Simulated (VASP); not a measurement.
# BiTe (I4mm) in VASP: a series of runs, part 2 of 2

VASP 6.6.1.

**5. Single point, PBEsol (all Te atoms moved +0.263 Å, as atom 2 along Cartesian [0 1 0])**

INCAR reads:

```
SYSTEM = BiTe
PREC     = Accurate       ! precision mode
ENCUT    = 520            ! plane-wave cutoff, eV
EDIFF    = 1E-6           ! SCF threshold, eV
ISMEAR   = 0              ! smearing method
SIGMA    = 0.15           ! smearing width, eV
LREAL    = .FALSE.        ! projectors in reciprocal space
LASPH    = .TRUE.         ! aspherical terms in the spheres
NELM     = 80             ! most SCF steps
ALGO     = Normal         ! electronic algorithm
ISIF     = 2              ! what is computed and relaxed
LWAVE    = .FALSE.        ! write WAVECAR
LCHARG   = .FALSE.        ! write CHGCAR
GGA      = PS             ! functional
NBANDS   = 18             ! bands
```

KPOINTS reads:

```
regular mesh
0
G
  14 14 14
  0 0 0
```

POSCAR reads:

```
BiTe
1.0
    0.0000000000      3.2350000000      3.2350000000
    3.2350000000      0.0000000000      3.2350000000
    3.2350000000      3.2350000000      0.0000000000
Bi Te
1 1
Direct
    0.0000000000      0.0000000000      0.0000000000
    0.5405718702      0.4594281298      0.5405718702
```

Potentials or basis: VASP PAW PBE potentials, release 64 (Bi_d, Te).

The run is started by

```sh
> cat potpaw_PBE.64/Bi_d/POTCAR potpaw_PBE.64/Te/POTCAR > POTCAR
> mpirun -np 1 vasp_std > vasp.out
```

OUTCAR:

```text
SYSTEM = BiTe
   PREC = Accurate
   ENCUT = 520
   EDIFF = 1E-6
   ISMEAR = 0
   LREAL = .FALSE.
   LASPH = .TRUE.
   NELM = 80
   ISIF = 2
   GGA = PS

 ion  position               nearest neighbor table
   1  0.000  0.000  0.000-   2 2.97   2 3.25   2 3.25   2 3.25   2 3.25   2 3.50
   2  0.541  0.459  0.541-   1 2.97   1 3.25   1 3.25   1 3.25   1 3.25   1 3.50

  LATTYP: Found a face centered cubic cell.
 ALAT       =     6.4700000000

  Lattice vectors:

 A1 = (   0.0000000000,   3.2350000000,   3.2350000000)
 A2 = (   3.2350000000,   0.0000000000,   3.2350000000)
 A3 = (   3.2350000000,   3.2350000000,   0.0000000000)

Analysis of symmetry for initial positions (statically):
=====================================================================
 Subroutine PRICEL returns:
 Original cell was already a primitive cell.

 Routine SETGRP: Setting up the symmetry group for a
 face centered cubic supercell.

 Subroutine GETGRP returns: Found  8 space group operations
 (whereof  8 operations were pure point group operations)
 out of a pool of 48 trial point group operations.

The static configuration has the point symmetry C_4v.
[... 155 lines left out ...]
  ---------------------------------------------------
  ext. energy  EPLUGINS =         0.00000000
  ---------------------------------------------------
  free energy    TOTEN  =        -7.89665035 eV

  energy without entropy =       -7.87968702  energy(sigma->0) =       -7.88816869

 E-fermi :   6.5965     XC(G=0):  -9.5827

 val. band max:        6.5923001016   @ k =  -0.1429   0.1429   0.0000
 cond. band min:       6.5966814131   @ k =  -0.2143   0.1429   0.0000
 fundamental gap:      0.0043813115
 Fermi energy:         6.5964846020

 k-point     1 :       0.0000    0.0000    0.0000
  band No.  band energies     occupation
      1     -16.5789      2.00000
      2     -16.5569      2.00000
      3     -16.5569      2.00000
      4     -16.5346      2.00000
      5     -16.5306      2.00000
      6      -7.1181      2.00000
[... 481 lines left out ...]
      5     -16.5261      2.00000
      6      -5.4927      2.00000
[... 10 lines left out ...]
     17      15.0950      0.00000
     18      16.1121      0.00000

 [... further k-points ...]
[... 5 lines left out ...]
  --------------------------------------------------------------------------------------
  -------------------------------------------------------------------------------------
  Total       -0.4422413      0.2405162     -0.4422413     -0.0000000      0.0000000      0.0000000
  in kB      -10.4644648      5.6911777    -10.4644648     -0.0000000      0.0000000      0.0000000
  external PRESSURE =      -5.0792506 kB  Pullay stress =       0.0000000 kB

 VOLUME and BASIS-vectors are now :
 -----------------------------------------------------------------------------
  energy-cutoff  :      520.00
  volume of cell :       67.71
      direct lattice vectors                 reciprocal lattice vectors
     0.000000000  3.235000000  3.235000000    -0.154559505  0.154559505  0.154559505
     3.235000000  0.000000000  3.235000000     0.154559505 -0.154559505  0.154559505
     3.235000000  3.235000000  0.000000000     0.154559505  0.154559505 -0.154559505

 POSITION                                       TOTAL-FORCE (eV/Angst)
 -----------------------------------------------------------------------------------
      0.00000      0.00000      0.00000         0.000000      0.699471      0.000000
      3.23500      3.49750      3.23500         0.000000     -0.699471      0.000000
 -----------------------------------------------------------------------------------
    total drift:                                0.000000      0.000152      0.000000

  FREE ENERGIE OF THE ION-ELECTRON SYSTEM (eV)
  ---------------------------------------------------
  free  energy   TOTEN  =        -7.8966503536 eV

  energy  without entropy=       -7.8796870210  energy(sigma->0) =       -7.88816869
```

OSZICAR:

```text
N       E                     dE             d eps       ncg     rms          rms(c)
DAV:   1     0.158020646323E+03    0.15802E+03   -0.98615E+03  8794   0.112E+03
DAV:   2     0.409033310629E+01   -0.15393E+03   -0.15001E+03  9390   0.306E+02
DAV:   3    -0.758523849559E+01   -0.11676E+02   -0.11538E+02 10832   0.887E+01
DAV:   4    -0.791154893044E+01   -0.32631E+00   -0.32563E+00 10840   0.159E+01
DAV:   5    -0.792513572950E+01   -0.13587E-01   -0.13586E-01 12120   0.306E+00    0.703E+00
DAV:   6    -0.789739893339E+01    0.27737E-01   -0.75671E-02 12716   0.186E+00    0.436E+00
DAV:   7    -0.789721273811E+01    0.18620E-03   -0.25623E-02 10408   0.949E-01    0.387E-01
DAV:   8    -0.789659392154E+01    0.61882E-03   -0.45875E-03 11252   0.482E-01    0.108E-01
DAV:   9    -0.789664928028E+01   -0.55359E-04   -0.41958E-04  9818   0.122E-01    0.334E-02
DAV:  10    -0.789665186360E+01   -0.25833E-05   -0.15246E-05 12840   0.217E-02    0.254E-02
DAV:  11    -0.789665060273E+01    0.12609E-05   -0.14936E-06  7712   0.775E-03    0.346E-03
DAV:  12    -0.789665035364E+01    0.24909E-06   -0.47950E-07  5128   0.672E-03
   1 F= -.78966504E+01 E0= -.78881687E+01  d E =-.169633E-01
```

Wall time 85 s (1 thread of Intel Xeon 6975P-C (Granite Rapids), shared host); peak memory 0.43 GiB.

What came out:

| Item | Value |
| --- | --- |
| Free energy | -7.8967 eV |
| Pressure | -0.5 GPa |
| Largest force | 0.699 eV/Å |
| Band gap on the k mesh | zero (an odd number of electrons rules out a gap without spin polarisation) |

Forces on the atoms (eV/Å):
```
Bi   0.000  0.699  0.000
Te   0.000 -0.699  0.000
```

Stress tensor (GPa, compression positive):
```
-1.05  0.00  0.00
 0.00  0.57  0.00
 0.00  0.00 -1.05
```

Caveat: the cell differs from its parent crystal (all Te atoms moved +0.263 Å, as atom 2 along Cartesian [0 1 0]); the PAW data sets were made with another functional, which shifts forces and pressure a little; spin-orbit coupling is left out, which moves the levels of the heavy elements; an odd number of electrons without spin polarisation forces a metal; a magnetic or distorted state may lie lower.

**6. Single point, PBEsol (all Te atoms moved +0.188 Å, as atom 2 along Cartesian [0 1 0])**

INCAR, as its differences from that of step 5:

```diff
@@ -12,4 +12,6 @@
 LWAVE    = .FALSE.        ! write WAVECAR
-LCHARG   = .FALSE.        ! write CHGCAR
+LCHARG   = .TRUE.         ! write CHGCAR
 GGA      = PS             ! functional
+LELF     = .TRUE.         ! ELF
+LVHAR    = .TRUE.       
 NBANDS   = 18             ! bands
```

KPOINTS reads:

```
Automatic mesh
0
G
  14 14 14
  0 0 0
```

POSCAR, as its differences from that of step 5:

```diff
@@ -9,2 +9,2 @@
     0.0000000000      0.0000000000      0.0000000000
-    0.5405718702      0.4594281298      0.5405718702
+    0.5289799073      0.4710200927      0.5289799073
```

Potentials or basis: VASP PAW PBE potentials, release 64 (Bi_d, Te).

The run is started by

```sh
> cat potpaw_PBE.64/Bi_d/POTCAR potpaw_PBE.64/Te/POTCAR > POTCAR
> mpirun -np 1 vasp_std > vasp.out
```

It took 83 s on 1 thread of Intel Xeon 6975P-C (Granite Rapids), shared host; peak memory 0.43 GiB.

The run converged. Its results:

* Free energy: -7.9403 eV
* Pressure: -1.1 GPa
* Largest force: 0.469 eV/Å
* Band gap on the k mesh: zero (an odd number of electrons rules out a gap without spin polarisation)

Forces on the atoms (eV/Å):
```
Bi   0.000  0.469  0.000
Te   0.000 -0.469  0.000
```

Stress tensor (GPa, compression positive):
```
-1.40  0.00  0.00
 0.00 -0.56  0.00
 0.00  0.00 -1.40
```

Levels at points of the mesh, in eV from the Fermi level:
| k point | band 6 | band 7 | band 8 | band 9 | band 10 | band 11 | band 12 | band 13 | band 14 | band 15 |
| --- | --- | --- | --- | --- | --- | --- | --- | --- | --- | --- |
| (0.00, 0.00, 0.00) | -13.63 | -8.17 | -2.69 | -2.55 | -2.55 | 1.93 | 1.93 | 2.16 | 4.60 | 4.71 |
| (0.50, 0.00, 0.00) | -11.82 | -11.16 | -2.21 | -1.99 | -1.76 | -0.81 | -0.65 | -0.41 | 7.01 | 7.81 |
| (0.50, 0.50, 0.00) | -11.90 | -9.98 | -5.73 | -4.10 | -4.02 | 1.80 | 3.62 | 3.82 | 4.89 | 8.61 |
| (0.50, 0.00, 0.50) | -11.79 | -10.18 | -5.64 | -4.07 | -4.07 | 2.12 | 3.55 | 3.55 | 4.98 | 8.65 |

Caveat: the cell differs from its parent crystal (all Te atoms moved +0.188 Å, as atom 2 along Cartesian [0 1 0]); the PAW data sets were made with another functional, which shifts forces and pressure a little; spin-orbit coupling is left out, which moves the levels of the heavy elements; an odd number of electrons without spin polarisation forces a metal; a magnetic or distorted state may lie lower.

**7. Overview**

```tsv
cell	gap on the mesh (eV)	pressure (GPa)	largest force (eV/Å)
as given, atomic positions A	none	-0.1	0.83
as given, atomic positions B	none	-0.8	0.58
as given, atomic positions C	none	-1.3	0.36
as given, atomic positions D	none	-0.5	0.70
as given, atomic positions E	none	-1.1	0.47
```

Alike in all rows: task single point; level PBEsol; potentials or basis VASP PAW PBE potentials, release 64 (Bi_d, Te); no spin polarisation; k mesh 14 × 14 × 14; cutoff (eV) 520; smearing gaussian 0.15 eV.

Caveats: the PAW data sets were made with another functional, which shifts forces and pressure a little; spin-orbit coupling is left out, which moves the levels of the heavy elements; an odd number of electrons without spin polarisation forces a metal; a magnetic or distorted state may lie lower.

Total energies depend on the potentials used, so only differences within one code and one set of settings carry meaning.

The gap in the log of VASP goes by the Fermi energy; the results here count the filled bands.